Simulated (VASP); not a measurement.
# Tl (Im-3m) in VASP: notebook, part 3 of 3

VASP 6.6.1. Earlier steps stand in the parts before.

## (5) Single point, r2SCAN

This run uses another cell than the first one, of 26.76 Å³/atom.

POSCAR

```
Tl
1.0
   -1.8843714245      1.8843714245      1.8843714245
    1.8843714245     -1.8843714245      1.8843714245
    1.8843714245      1.8843714245     -1.8843714245
Tl
1
Direct
    0.0000000000      0.0000000000      0.0000000000
```

INCAR.step1

```
ALGO     = Normal         # electronic algorithm
EDIFF    = 1E-4           # SCF threshold, eV
ENCUT    = 520            # plane-wave cutoff, eV
GGA      = PE             # functional
ISMEAR   = -1             # smearing method
LASPH    = True           # aspherical terms in the spheres
LCHARG   = False          # write CHGCAR
LREAL    = False          # projectors in reciprocal space
LWAVE    = True           # write WAVECAR
NBANDS   = 12             # bands
NELM     = 80             # most SCF steps
PREC     = Accurate       # precision mode
SIGMA    = 0.05           # smearing width, eV
```

INCAR.step2

```
ALGO     = Normal         # electronic algorithm
EDIFF    = 1E-7           # SCF threshold, eV
ENCUT    = 520            # plane-wave cutoff, eV
ISIF     = 2              # what is computed and relaxed
ISMEAR   = -1             # smearing method
ISTART   = 1            
LASPH    = True           # aspherical terms in the spheres
LCHARG   = False          # write CHGCAR
LMIXTAU  = True         
LREAL    = False          # projectors in reciprocal space
LWAVE    = False          # write WAVECAR
METAGGA  = R2SCAN         # meta-GGA
NBANDS   = 12             # bands
NELM     = 80             # most SCF steps
PREC     = Accurate       # precision mode
SIGMA    = 0.05           # smearing width, eV
```

KPOINTS

```
k-points
0
Gamma
  10 10 10
```

Potentials or basis: VASP PAW PBE potentials, release 64 (Tl_d).

Run with:

```
> cat potpaw_PBE.64/Tl_d/POTCAR > POTCAR
> cp INCAR.step1 INCAR
> mpirun -np 1 vasp_std > vasp.out
> cp INCAR.step2 INCAR
> mpirun -np 1 vasp_std > vasp.out
```

OUTCAR:

```text
EDIFF = 1E-7
   ENCUT = 520
   ISIF = 2
   ISMEAR = -1
   ISTART = 1
   LASPH = True
   LREAL = False
   METAGGA = R2SCAN
   NELM = 80
   PREC = Accurate

 ion  position               nearest neighbor table
   1  0.000  0.000  0.000-

  LATTYP: Found a body centered cubic cell.
 ALAT       =     3.7687428490

  Lattice vectors:

 A1 = (  -1.8843714245,   1.8843714245,   1.8843714245)
 A2 = (   1.8843714245,  -1.8843714245,   1.8843714245)
 A3 = (   1.8843714245,   1.8843714245,  -1.8843714245)

Analysis of symmetry for initial positions (statically):
=====================================================================
 Subroutine PRICEL returns:
 Original cell was already a primitive cell.

 Routine SETGRP: Setting up the symmetry group for a
 body centered cubic supercell.

 Subroutine GETGRP returns: Found 48 space group operations
 (whereof 48 operations were pure point group operations)
 out of a pool of 48 trial point group operations.

The static configuration has the point symmetry O_h .

Analysis of symmetry for dynamics (positions and initial velocities):
=====================================================================
 Subroutine PRICEL returns:
 Original cell was already a primitive cell.

 Routine SETGRP: Setting up the symmetry group for a
 body centered cubic supercell.

 Subroutine GETGRP returns: Found 48 space group operations
 (whereof 48 operations were pure point group operations)
 out of a pool of 48 trial point group operations.

The dynamic configuration has the point symmetry O_h .

 Subroutine INISYM returns: Found 48 space group operations
 (whereof 48 operations are pure point group operations),
 and found     1 'primitive' translations

----------------------------------------------------------------------------------------

                                     Primitive cell

  volume of cell :      26.7645

  direct lattice vectors                    reciprocal lattice vectors
    -1.884371425  1.884371425  1.884371425     0.000000000  0.265340470  0.265340470
     1.884371425 -1.884371425  1.884371425     0.265340470  0.000000000  0.265340470
     1.884371425  1.884371425 -1.884371425     0.265340470  0.265340470  0.000000000

  length of vectors
     3.263827048  3.263827048  3.263827048     0.375248092  0.375248092  0.375248092

  position of ions in fractional coordinates (direct lattice)
     0.000000000  0.000000000  0.000000000

  ion indices of the primitive-cell ions
   primitive index   ion index
                 1           1

----------------------------------------------------------------------------------------

 KPOINTS: k-points

Automatic generation of k-mesh.
 Grid dimensions read from file:
 generate k-points for:   10   10   10

 Generating k-lattice:

  Cartesian coordinates                     Fractional coordinates (reciprocal lattice)
     0.000000000  0.026534047  0.026534047     0.100000000  0.000000000  0.000000000
     0.026534047  0.000000000  0.026534047     0.000000000  0.100000000  0.000000000
     0.026534047  0.026534047  0.000000000     0.000000000  0.000000000  0.100000000

  Length of vectors
     0.037524809  0.037524809  0.037524809

  Shift w.r.t. Gamma in fractional coordinates (k-lattice)
     0.000000000  0.000000000  0.000000000

 Subroutine IBZKPT returns following result:
 ===========================================

 Found     47 irreducible k-points:

 Following reciprocal coordinates:
            Coordinates               Weight
  0.000000  0.000000  0.000000      1.000000
  0.100000  0.000000  0.000000     12.000000
  0.200000  0.000000  0.000000     12.000000
  0.300000  0.000000  0.000000     12.000000
  0.400000  0.000000  0.000000     12.000000
  0.500000  0.000000  0.000000      6.000000
[... 16 lines left out ...]
  0.300000  0.300000  0.100000      8.000000
 -0.300000  0.300000  0.100000     24.000000
 [... further k-points ...]
   k-points           NKPTS =     47   k-points in BZ     NKDIM =     47   number of bands    NBANDS=     12
   number of dos      NEDOS =    301   number of ions     NIONS =      1
   total plane-waves  NPLWV =  13824
   dimension x,y,z NGX =    24 NGY =   24 NGZ =   24
   dimension x,y,z NGXF=    48 NGYF=   48 NGZF=   48
   ions per type =               1
   NGX,Y,Z   is equivalent  to a cutoff of  12.22, 12.22, 12.22 a.u.
   NGXF,Y,Z  is equivalent  to a cutoff of  24.45, 24.45, 24.45 a.u.
 SYSTEM =  unknown system
   PREC   = accura    normal or accurate (medium, high low for compatibility)
   ISTART =      1    job   : 0-new  1-cont  2-samecut
   ICHARG =      0    charge: 1-file 2-atom 10-const
   ISPIN  =      1    spin polarized calculation?
   LNONCOLLINEAR =      F non collinear calculations
   LSORBIT =      F    spin-orbit coupling
   LASPH  =      T    aspherical Exc in radial PAW
   ENCUT  =  520.0 eV  38.22 Ry    6.18 a.u.   6.07  6.07  6.07*2*pi/ulx,y,z
   NELM   =     80;   NELMIN=  2; NELMDL=  0     # of ELM steps
   EDIFF  = 0.1E-06   stopping-criterion for ELM
   LREAL  =      F    real-space projection
   EDIFFG = 0.1E-05   stopping-criterion for IOM
   NSW    =      0    number of steps for IOM
   IBRION =     -1    ionic relax: 0-MD 1-quasi-New 2-CG
   NFREE  =      0    steps in history (QN), initial steepest desc. (CG)
   ISIF   =      2    stress and relaxation
   ISYM   =      2    0-nonsym 1-usesym 2-fastsym
   POTIM  = 0.5000    time-step for ionic-motion
   TEBEG  =    0.0;   TEEND  =   0.0 temperature during run
   PSTRESS=    0.0 pullay stress
   NELECT =      13.0000    total number of electrons
   NUPDOWN=      -1.0000    fix difference up-down
   EMIN   =  10.00;   EMAX   =-10.00  energy-range for DOS
   EFERMI =   0.00;   METHOD = LEGACY
   ISMEAR =    -1;   SIGMA  =   0.05  broadening in eV -4-tet -1-fermi 0-gaus
   EFERMI_NEDOS =   21; number of points for ismear=-14 and -15
   IALGO  =     38    algorithm
   IMIX   =      4    mixing-type and parameters
     AMIX     =   0.40;   BMIX     =  1.00
     AMIX_MAG =   1.60;   BMIX_MAG =  1.00
  volume/ion in A,a.u.               =      26.76       180.62
  Fermi-wavevector in a.u.,A,eV,Ry     =   1.286874  2.431840 22.531864  1.656045
  Thomas-Fermi vector in A             =   2.418922
   LORBIT       =      0    0 simple, 1 ext, 2 COOP (PROOUT), +10 PAW based schemes
   METAGGA = R2SCAN    functional components
   LHFCALC =     F    Hartree Fock is set to
   AEXX    =    0.0000 exact exchange contribution
   IVDW    =     0    specifies the selected vdW correction
   LEPSILON=     F    determine dielectric tensor
   LRPA    =     F    only Hartree local field effects (RPA)
 non-spin polarized calculation
  energy-cutoff  :      520.00
  volume of cell :       26.76
 maximum number of plane-waves:       736
   NGX = 13   NGY = 13   NGZ = 13

 number of electron      12.9999994 magnetization

 Free energy of the ion-electron system (eV)
  ---------------------------------------------------
  ext. energy  EPLUGINS =         0.00000000
  ---------------------------------------------------
  free energy    TOTEN  =       -53.13648738 eV

  energy without entropy =      -53.13362609  energy(sigma->0) =      -53.13505674

 E-fermi :   7.2119     XC(G=0): -11.2053

 val. band max:        7.1983545898   @ k =  -0.4000   0.4000   0.2000
 cond. band min:       7.3121706708   @ k =  -0.4000  -0.4000   0.2000
 fundamental gap:      0.1138160810
 Fermi energy:         7.2118843567

 k-point     1 :       0.0000    0.0000    0.0000
  band No.  band energies     occupation
      1      -5.0988      2.00000
      2      -5.0988      2.00000
      3      -5.0988      2.00000
      4      -4.5739      2.00000
      5      -4.5739      2.00000
      6      -3.6727      2.00000
      7      19.1947      0.00000
      8      19.1947      0.00000
      9      19.1947      0.00000
     10      20.4934      0.00000
     11      20.4934      0.00000
     12      20.4934      0.00000
[... 331 lines left out ...]
 k-point    24 :      -0.3000    0.3000    0.1000
  band No.  band energies     occupation
      1      -5.1661      2.00000
      2      -5.1097      2.00000
      3      -4.7245      2.00000
      4      -4.6076      2.00000
      5      -4.5582      2.00000
      6      -1.0550      2.00000
      7       9.6362      0.00000
      8      14.2053      0.00000
      9      15.1481      0.00000
     10      19.3918      0.00000
     11      20.7636      0.00000
     12      20.8687      0.00000

 [... further k-points ...]

------------------------ aborting loop because EDIFF is reached ----------------------------------------

  FORCE on cell =-STRESS in cart. coord.  units (eV):
  Direction    XX          YY          ZZ          XY          YZ          ZX
  --------------------------------------------------------------------------------------
  -------------------------------------------------------------------------------------
  Total        0.8366453      0.8366453      0.8366453      0.0000000      0.0000000      0.0000000
  in kB       50.0832442     50.0832442     50.0832442      0.0000000      0.0000000      0.0000000
  external PRESSURE =      50.0832442 kB  Pullay stress =       0.0000000 kB

 VOLUME and BASIS-vectors are now :
 -----------------------------------------------------------------------------
  energy-cutoff  :      520.00
  volume of cell :       26.76
      direct lattice vectors                 reciprocal lattice vectors
    -1.884371425  1.884371425  1.884371425     0.000000000  0.265340470  0.265340470
     1.884371425 -1.884371425  1.884371425     0.265340470  0.000000000  0.265340470
     1.884371425  1.884371425 -1.884371425     0.265340470  0.265340470  0.000000000

 POSITION                                       TOTAL-FORCE (eV/Angst)
 -----------------------------------------------------------------------------------
      0.00000      0.00000      0.00000         0.000000     -0.000000     -0.000000
 -----------------------------------------------------------------------------------
    total drift:                                0.000000      0.000000     -0.000000

  FREE ENERGIE OF THE ION-ELECTRON SYSTEM (eV)
  ---------------------------------------------------
  free  energy   TOTEN  =       -53.1364873797 eV

  energy  without entropy=      -53.1336260903  energy(sigma->0) =      -53.13505674
```

It took 18 s on 1 thread of Intel Xeon 6975P-C (Granite Rapids), shared host; peak memory 0.15 GiB.

What came out:

| Property | Result |
| --- | --- |
| Free energy | -53.1365 eV |
| Pressure | 5.0 GPa |
| Band gap on the k mesh | zero (an odd number of electrons rules out a gap without spin polarisation) |

Caveat: the cell stands under pressure; the PAW data sets were made with another functional, which shifts forces and pressure a little; spin-orbit coupling is left out, which moves the levels of the heavy elements.

## (6) Overview

```tsv
cell	gap on the mesh (eV)	pressure (GPa)
a = 3.011 Å, angles 109.5°, 1 atom	none	30.2
a = 3.081 Å, angles 109.5°, 1 atom	none	20.1
a = 3.186 Å, angles 109.5°, 1 atom	none	10.0
a = 3.264 Å, angles 109.5°, 1 atom	none	5.0
```

Alike in all rows: task single point; level r2SCAN; potentials or basis VASP PAW PBE potentials, release 64 (Tl_d); no spin polarisation; k mesh 10 × 10 × 10; cutoff (eV) 520; smearing fermi-dirac 0.05 eV.

Caveats: the cell stands under pressure; the PAW data sets were made with another functional, which shifts forces and pressure a little; spin-orbit coupling is left out, which moves the levels of the heavy elements.

Total energies depend on the potentials used, so only differences within one code and one set of settings carry meaning.

The gap in the log of VASP goes by the Fermi energy; the results here count the filled bands.